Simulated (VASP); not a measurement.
# Si62Ge (a cell with a defect) in VASP: single point with PBE

Aim: the single point of Si62Ge (a cell with a defect) with PBE.

Everything below comes from runs of VASP 6.6.1. Logs are shortened: lines on timing, memory, paths and dates and some standing lists are left out, and cuts for length are marked.

## 1. The cell of the first run

The cell holds a defect, 63 atoms: a = 10.860 Å, b = 10.860 Å, c = 10.860 Å, α = 90.00°, β = 90.00°, γ = 90.00°.

## 2. Single point, PBE, collinear spin

INCAR

```
PREC     = Accurate       # precision mode
ENCUT    = 520            # plane-wave cutoff, eV
EDIFF    = 1E-6           # SCF threshold, eV
ISMEAR   = 0              # smearing method
SIGMA    = 0.05           # smearing width, eV
LREAL    = Auto         
LASPH    = T              # aspherical terms in the spheres
NELM     = 150            # most SCF steps
ALGO     = Normal         # electronic algorithm
ISIF     = 2              # what is computed and relaxed
LWAVE    = F              # write WAVECAR
LCHARG   = F              # write CHGCAR
ISPIN    = 2              # spin polarisation
MAGMOM   = 0 0 0 0 0 0 0 0 0 0 0 0 0 0 0 0 0 0 0 0 0 0 0 0 0 0 0 0 0 0 0 0 0 0 0 0 0 0 0 0 0 0 0 0 0 0 0 0 0 0 0 0 0 0 0 0 0 0 0 0 0 0 1 # initial moments
LORBIT   = 11             # projections on sites
GGA      = PE             # functional
NELECT   = 261.0        
NBANDS   = 172            # bands
```

KPOINTS

```
regular mesh
0
Gamma
  1 1 1
```

POSCAR

```
Si62Ge
1.0
   10.8600000000      0.0000000000      0.0000000000
    0.0000000000     10.8600000000      0.0000000000
    0.0000000000      0.0000000000     10.8600000000
Si Ge
62 1
Direct
    0.4976398904      0.0031352890      0.0006179291
    0.6227382611      0.1271054644      0.1260251583
    0.7467117598      0.2522332382      0.0006152641
    0.8742457598      0.3758161489      0.1237986207
    0.7473122654      0.0025222544      0.2506367492
    0.8747747237      0.1258880993      0.3739477560
   -0.0008812599      0.0007395931     -0.0008758665
    0.1237844021      0.1262848057      0.1235314997
    0.2508784300      0.2495982321      0.0010534680
    0.5002371009      0.4989683801      0.0010501465
    0.6235682756      0.6260809423      0.1235126069
    0.7490792700      0.7507247270     -0.0009536771
    0.8734054128      0.8763798046      0.1233185925
    0.2502849222      0.0027648190      0.2472439889
    0.3752631912      0.1270555568      0.3725429370
    0.6227872163      0.3746048058      0.3725480920
    0.7470599349      0.4995505555      0.2472331639
    0.8737737896      0.6248364682      0.3752507754
    0.5005258667      0.0027737672      0.4970010382
    0.6239346266      0.1258976829      0.6246340615
    0.7470145068      0.2492662723      0.4969527692
    0.8730123593      0.3765983646      0.6235462269
    0.7488813625      0.0009748109      0.7493707901
    0.8736603219      0.1247141497      0.8751864007
   -0.0002900239      0.5007253219     -0.0009785362
    0.1256022965      0.6242390856      0.1239076009
    0.2491111094      0.7501521272     -0.0009905226
    0.3740268064      0.8755955782      0.1237869141
   -0.0009868047      0.2509696362      0.2488672460
    0.1235327280      0.3763489137      0.3736482839
    0.2505026737      0.4993307762      0.2506971029
    0.3734953405      0.6263181595      0.3736464657
    0.4988799236      0.7508332082      0.2488582651
    0.6239508484      0.8750752572      0.3739527086
   -0.0006440725      0.0009712163      0.4989572128
    0.1251331309      0.1248044952      0.6236689953
    0.2504206187      0.2525350717      0.4966423276
    0.3738998865      0.3759509527      0.6241462108
    0.4973214747      0.4994131907      0.4966278580
    0.6250741197      0.6247008851      0.6236532183
    0.7488855421      0.7504962800      0.4989465676
    0.8741664161      0.8756790601      0.6242309576
    0.2491201163      0.0011080379      0.7494001170
    0.3737523669      0.1265123002      0.8740578351
    0.4988473555      0.2509928619      0.7489762383
    0.6233142168      0.3760858581      0.8740460173
    0.7487390708      0.5007191882      0.7493845092
    0.8746080359      0.6255566557      0.8742652843
   -0.0009608143      0.7507641544      0.2481433933
    0.1249480824      0.8760668163      0.3752065530
   -0.0010341101      0.5006274038      0.4992693339
    0.1242452584      0.6255901866      0.6246103260
    0.2491570457      0.7508673857      0.4992180942
    0.3731784622      0.8767940259      0.6235269844
   -0.0010609922      0.2514967595      0.7489331525
    0.1256145086      0.3758401714      0.8756336411
    0.2490727902      0.5007664296      0.7496830030
    0.3739929496      0.6242455316      0.8756035059
    0.4983426449      0.7508972758      0.7489006342
    0.6251058164      0.8761875051      0.8751512275
   -0.0010292837      0.7508837805      0.7489325174
    0.1242658323      0.8752582360      0.8742760895
    0.3902411436      0.3596404880      0.1411241757
```

Potentials or basis: VASP PAW PBE potentials, release 64 (Si, Ge_d).

Started as:

```console
$ cat potpaw_PBE.64/Si/POTCAR potpaw_PBE.64/Ge_d/POTCAR > POTCAR
$ mpirun -np 1 vasp_gam > vasp.out
```

OUTCAR:

```text
PREC = Accurate
   ENCUT = 520
   EDIFF = 1E-6
   ISMEAR = 0
   LREAL = Auto
   LASPH = T
   NELM = 150
   ISIF = 2
   ISPIN = 2
   LORBIT = 11
   GGA = PE
   NELECT = 261.0

 ion  position               nearest neighbor table
   1  0.498  0.003  0.001-  44 2.34  28 2.35   2 2.35  60 2.38
   2  0.623  0.127  0.126-   5 2.34   1 2.35   3 2.35
   3  0.747  0.252  0.001-  46 2.34   4 2.35   2 2.35  24 2.38
   4  0.874  0.376  0.124-   3 2.35  17 2.35  29 2.35  25 2.35
   5  0.747  0.003  0.251-   2 2.34  34 2.35   6 2.35  13 2.38
   6  0.875  0.126  0.374-   5 2.35  21 2.35  29 2.35  35 2.35
   7  0.999  0.001  0.999-  24 2.34  13 2.35   8 2.35  62 2.35
   8  0.124  0.126  0.124-   9 2.34  14 2.34   7 2.35  29 2.35
   9  0.251  0.250  0.001-   8 2.34  44 2.34  56 2.36  63 2.46
  10  0.500  0.499  0.001-  11 2.34  46 2.34  58 2.36  63 2.46
  11  0.624  0.626  0.124-  10 2.34  17 2.34  12 2.35  33 2.35
  12  0.749  0.751  0.999-  60 2.34  13 2.35  11 2.35  48 2.35
  13  0.873  0.876  0.123-  12 2.35   7 2.35  49 2.36   5 2.38
  14  0.250  0.003  0.247-   8 2.34  28 2.35  15 2.35  50 2.38
  15  0.375  0.127  0.373-  19 2.35  37 2.35  14 2.35
  16  0.623  0.375  0.373-  21 2.34  39 2.35  17 2.35
  17  0.747  0.500  0.247-  11 2.34   4 2.35  16 2.35  18 2.38
[... 43 lines left out ...]
  61  0.999  0.751  0.749-  42 2.35  52 2.35  62 2.35  48 2.35
  62  0.124  0.875  0.874-  27 2.35  61 2.35   7 2.35  43 2.35
  63  0.390  0.360  0.141-  31 2.45  10 2.46   9 2.46

  LATTYP: Found a simple cubic cell.
 ALAT       =    10.8600000000

  Lattice vectors:

 A1 = (  10.8600000000,   0.0000000000,   0.0000000000)
 A2 = (   0.0000000000,  10.8600000000,   0.0000000000)
 A3 = (   0.0000000000,   0.0000000000,  10.8600000000)

Analysis of symmetry for initial positions (statically):
=====================================================================
 Subroutine PRICEL returns:
 Original cell was already a primitive cell.

 Routine SETGRP: Setting up the symmetry group for a
 simple cubic supercell.

 Subroutine GETGRP returns: Found  1 space group operations
 (whereof  1 operations were pure point group operations)
 out of a pool of 48 trial point group operations.

The static configuration has the point symmetry C_1 .

Analysis of symmetry for dynamics (positions and initial velocities):
=====================================================================
 Subroutine PRICEL returns:
 Original cell was already a primitive cell.

 Routine SETGRP: Setting up the symmetry group for a
 simple cubic supercell.

 Subroutine GETGRP returns: Found  1 space group operations
 (whereof  1 operations were pure point group operations)
 out of a pool of 48 trial point group operations.

The dynamic configuration has the point symmetry C_1 .

Analysis of structural, dynamic, and magnetic symmetry:
=====================================================================
 Subroutine PRICEL returns:
 Original cell was already a primitive cell.

 Routine SETGRP: Setting up the symmetry group for a
 simple cubic supercell.

 Subroutine GETGRP returns: Found  1 space group operations
 (whereof  1 operations were pure point group operations)
 out of a pool of 48 trial point group operations.

The overall configuration has the point symmetry C_1 .

 Subroutine INISYM returns: Found  1 space group operations
 (whereof  1 operations are pure point group operations),
 and found     1 'primitive' translations

----------------------------------------------------------------------------------------

                                     Primitive cell

  volume of cell :    1280.8241

  direct lattice vectors                    reciprocal lattice vectors
[... 187 lines left out ...]
   EDIFFG = 0.1E-04   stopping-criterion for IOM
   NSW    =      0    number of steps for IOM
   IBRION =     -1    ionic relax: 0-MD 1-quasi-New 2-CG
   NFREE  =      0    steps in history (QN), initial steepest desc. (CG)
   ISIF   =      2    stress and relaxation
   ISYM   =      2    0-nonsym 1-usesym 2-fastsym
   POTIM  = 0.5000    time-step for ionic-motion
   TEBEG  =    0.0;   TEEND  =   0.0 temperature during run
   PSTRESS=    0.0 pullay stress
   NELECT =     261.0000    total number of electrons
   NUPDOWN=      -1.0000    fix difference up-down
   EMIN   =  10.00;   EMAX   =-10.00  energy-range for DOS
   EFERMI =   0.00;   METHOD = LEGACY
   ISMEAR =     0;   SIGMA  =   0.05  broadening in eV -4-tet -1-fermi 0-gaus
   EFERMI_NEDOS =   21; number of points for ismear=-14 and -15
   IALGO  =     38    algorithm
   IMIX   =      4    mixing-type and parameters
     AMIX     =   0.40;   BMIX     =  1.00
     AMIX_MAG =   1.60;   BMIX_MAG =  1.00
  volume/ion in A,a.u.               =      20.33       137.20
  Fermi-wavevector in a.u.,A,eV,Ry     =   0.963367  1.820500 12.627245  0.928076
  Thomas-Fermi vector in A             =   2.092906
   LORBIT       =     11    0 simple, 1 ext, 2 COOP (PROOUT), +10 PAW based schemes
   GGA     = PE    functional components
   LHFCALC =     F    Hartree Fock is set to
   AEXX    =    0.0000 exact exchange contribution
   IVDW    =     0    specifies the selected vdW correction
   LEPSILON=     F    determine dielectric tensor
   LRPA    =     F    only Hartree local field effects (RPA)
 spin polarized calculation
 Gauss-broadening in eV      SIGMA  =   0.05
  energy-cutoff  :      520.00
  volume of cell :     1280.82
 maximum number of plane-waves:     17229
 NGX is ok and might be reduce to    84

 number of electron     260.9999971 magnetization       0.9940862

 Free energy of the ion-electron system (eV)
  ---------------------------------------------------
  ext. energy  EPLUGINS =         0.00000000
  ---------------------------------------------------
  free energy    TOTEN  =      -337.54208370 eV

  energy without entropy =     -337.53422933  energy(sigma->0) =     -337.53815651

 E-fermi :   6.2073     XC(G=0):  -9.3377

 val. band max:        6.1489884666   @ k =   0.0000   0.0000   0.0000
 cond. band min:       6.2755888381   @ k =   0.0000   0.0000   0.0000
 fundamental gap:      0.1266003715
 Fermi energy:         6.2072896812

 spin component 1

 k-point     1 :       0.0000    0.0000    0.0000
  band No.  band energies     occupation
      1     -18.2354      1.00000
      2     -18.2336      1.00000
      3     -18.2332      1.00000
      4     -18.1859      1.00000
      5     -18.1857      1.00000
      6      -6.2186      1.00000
[... 134 lines left out ...]
    141       6.8806      0.00000
    142       6.9145      0.00000
 Fermi energy:         6.2072896812

 spin component 2

 k-point     1 :       0.0000    0.0000    0.0000
  band No.  band energies     occupation
      1     -18.1929      1.00000
      2     -18.1924      1.00000
      3     -18.1875      1.00000
      4     -18.1620      1.00000
      5     -18.1614      1.00000
      6      -6.2065      1.00000
[... 134 lines left out ...]
    141       6.8925      0.00000
    142       6.9317      0.00000
 [bands above 142 left out]

------------------------ aborting loop because EDIFF is reached ----------------------------------------

  FORCE on cell =-STRESS in cart. coord.  units (eV):
  Direction    XX          YY          ZZ          XY          YZ          ZX
  --------------------------------------------------------------------------------------
  -------------------------------------------------------------------------------------
  Total        7.2573780      7.2616163      7.0099756     -0.7660014     -0.5060341      0.5036837
  in kB        9.0782231      9.0835248      8.7687485     -0.9581879     -0.6329959      0.6300558
  external PRESSURE =       8.9768321 kB  Pullay stress =       0.0000000 kB

 VOLUME and BASIS-vectors are now :
 -----------------------------------------------------------------------------
  energy-cutoff  :      520.00
  volume of cell :     1280.82
      direct lattice vectors                 reciprocal lattice vectors
    10.860000000  0.000000000  0.000000000     0.092081031  0.000000000  0.000000000
     0.000000000 10.860000000  0.000000000     0.000000000  0.092081031  0.000000000
     0.000000000  0.000000000 10.860000000     0.000000000  0.000000000  0.092081031

 POSITION                                       TOTAL-FORCE (eV/Angst)
 -----------------------------------------------------------------------------------
      5.40437      0.03405      0.00671        -0.006233      0.001329     -0.002983
      6.76294      1.38037      1.36863         0.007784     -0.005452     -0.011228
      8.10929      2.73925      0.00668        -0.002942      0.002716     -0.002789
      9.49431      4.08136      1.34445         0.004323      0.006919      0.002585
      8.11581      0.02739      2.72192        -0.000101      0.000353      0.006177
      9.50005      1.36714      4.06107        -0.007748      0.006787     -0.001132
[... 55 lines left out ...]
      1.34953      9.50530      9.49464        -0.008915      0.000767     -0.006837
      4.23802      3.90570      1.53261        -0.000124     -0.003131      0.001017
 -----------------------------------------------------------------------------------
    total drift:                               -0.029331      0.030509     -0.034055

  FREE ENERGIE OF THE ION-ELECTRON SYSTEM (eV)
  ---------------------------------------------------
  free  energy   TOTEN  =      -337.5420837039 eV

  energy  without entropy=     -337.5342293250  energy(sigma->0) =     -337.53815651

 total charge

# of ion       s       p       d       tot
------------------------------------------
    1        0.742   0.943   0.000   1.685
    2        0.781   0.852   0.000   1.632
    3        0.742   0.943   0.000   1.685
    4        0.739   0.958   0.000   1.698
    5        0.740   0.948   0.000   1.688
    6        0.738   0.960   0.000   1.698
[... 55 lines left out ...]
   62        0.739   0.952   0.000   1.692
   63        1.187   1.124  10.004  12.315
--------------------------------------------------
tot         47.240  59.700  10.004 116.944

 magnetization (x)

# of ion       s       p       d       tot
------------------------------------------
    1       -0.000   0.000   0.000  -0.000
    2        0.006   0.024   0.000   0.030
    3       -0.000   0.000   0.000  -0.000
    4        0.001  -0.000   0.000   0.001
    5        0.000   0.010   0.000   0.011
    6        0.000   0.001   0.000   0.001
[... 55 lines left out ...]
   62        0.000   0.001   0.000   0.001
   63        0.059   0.088  -0.001   0.147
--------------------------------------------------
tot          0.093   0.312  -0.001   0.405
```

Run time: 23 min. Hardware: 1 thread of AMD EPYC (Zen 3), shared host; peak memory 1.4 GiB.

What came out:

- Free energy: -337.5421 eV
- Largest force: 0.019 eV/Å
- Net moment: 0.99 μB per cell
- Site moments: Si -0.00, +0.03, +0.00, +0.01, +0.02 (each value once); Ge +0.15 μB
- Valence electrons inside the program's atomic spheres: Si 1.69, 1.63, 1.70, 1.68 (each value once); Ge 12.31

Forces on the atoms (eV/Å):
```
Si  -0.006  0.001 -0.003
Si   0.008 -0.005 -0.011
Si  -0.003  0.003 -0.003
Si   0.004  0.007  0.003
Si   0.000  0.000  0.006
Si  -0.008  0.007 -0.001
Si   0.003 -0.003  0.005
Si  -0.009  0.001  0.002
Si   0.002 -0.005 -0.005
Si   0.004  0.001 -0.008
Si  -0.003  0.008  0.001
Si   0.004 -0.006  0.009
Si  -0.007  0.009 -0.011
Si   0.008  0.008  0.006
Si  -0.005 -0.010  0.005
Si   0.010  0.002  0.003
Si  -0.006 -0.005  0.006
Si  -0.007 -0.002 -0.005
Si   0.006  0.003 -0.005
Si  -0.010  0.007 -0.003
Si  -0.001 -0.004 -0.002
Si   0.002  0.005 -0.004
Si   0.002 -0.003  0.003
Si  -0.006  0.001 -0.007
Si  -0.003 -0.003  0.001
Si   0.005 -0.003 -0.008
Si   0.003  0.002  0.000
Si  -0.006 -0.003  0.003
Si   0.004 -0.003 -0.004
Si  -0.004 -0.002  0.000
Si   0.002  0.000  0.003
Si   0.001  0.002 -0.001
Si   0.003 -0.004 -0.004
Si  -0.008  0.008  0.000
Si   0.003 -0.003  0.003
Si  -0.002  0.000 -0.006
Si   0.003 -0.001  0.002
Si   0.000  0.000  0.004
Si  -0.001 -0.001  0.005
Si  -0.002  0.004 -0.007
Si   0.003 -0.003  0.003
Si  -0.003  0.004 -0.001
Si   0.010 -0.009  0.003
Si  -0.004 -0.001 -0.005
Si   0.002 -0.003 -0.002
Si   0.003  0.006 -0.005
Si   0.009 -0.012  0.005
Si  -0.001  0.010 -0.008
Si   0.002 -0.003  0.018
Si   0.004  0.007 -0.002
Si   0.000  0.001  0.003
Si  -0.005  0.005  0.002
Si  -0.001  0.000  0.005
Si  -0.004 -0.003 -0.002
Si   0.001 -0.002  0.009
Si   0.007  0.003  0.001
Si   0.002 -0.003  0.000
Si  -0.001 -0.008  0.004
Si   0.001 -0.002  0.008
Si   0.000  0.007 -0.008
Si   0.003 -0.004  0.005
Si  -0.009  0.001 -0.007
Ge   0.000 -0.003  0.001
```

Levels at points of the mesh, in eV from the Fermi level:
Spin up:
```
           k point  band 129  band 130  band 131  band 132  band 133  band 134
(0.00, 0.00, 0.00)     -0.82     -0.82     -0.06      0.07      0.07      0.26
```
Spin down:
```tsv
k point	band 126	band 127	band 128	band 129	band 130	band 131	band 132	band 133	band 134	band 135
(0.00, 0.00, 0.00)	-1.55	-1.55	-0.80	-0.79	-0.78	0.10	0.11	0.12	0.27	0.27
```

Caveat: the k points lie up to 0.58 Å⁻¹ apart; the cell carries a net charge on a neutralising background, which shifts energy and pressure; the cell is charged against a uniform background, so pressure and absolute levels hang on convention.
